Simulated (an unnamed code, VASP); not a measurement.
# Ga2S: VASP beside the unnamed code

```
Ga S
1.0
     2.15729   -3.14443    0.00000
     2.15729    3.14443    0.00000
     0.00000    0.00000    4.60435
Ga S
2 1
Cartesian
  1.0786 1.5722 1.6246
  1.0786 -1.5722 2.9797
  0.0000 0.0000 0.0000
```

Change from the starting cell: species swapped into the Ta2H type (C222, No. 21).

Alike in both runs: functional PBE; k mesh 4 × 4 × 3; occupations gaussian, width 0.15 eV; no spin polarisation.

The unnamed code relaxed the structure, and its values are those at the end. VASP's run is a single point on that final structure, the one shown.

```csv
,VASP,unnamed code
version,VASP 6.6.1,unnamed code
potentials or method,"VASP PAW PBE potentials, release 64 (Ga_d, S)","scalar-relativistic, plane waves, PAW"
plane-wave cutoff (eV),520,420
valence electrons in the cell,32,32
```

```csv
,VASP,unnamed code,unnamed code less VASP
gap on the k mesh at the Fermi level (eV),none,none,-
pressure (GPa),0.4,0.3,-0.11
rms of the force components (eV/Å),0.018,0.016,-0.0024
```

A gap of «none» marks a metal or a gap that the smearing closes. With one functional, cell and mesh, what is left measures potentials, basis and numerics.

The k mesh is coarse, so the values compare programs but aren't converged.

Run times:

- unnamed code: 9.3 s of wall time on 1 thread of an Intel Xeon 6975P-C (Granite Rapids), started by `dft run input.yaml --threads 1 --pin off --max-ram 2560MiB --backend cpu --events-out ev --progress --plain --runs-dir out`.

Each run was timed once on a host shared with other jobs, which can slow it. The unnamed code's time covers its whole relaxation, of 9 steps. The unnamed code was a development build.
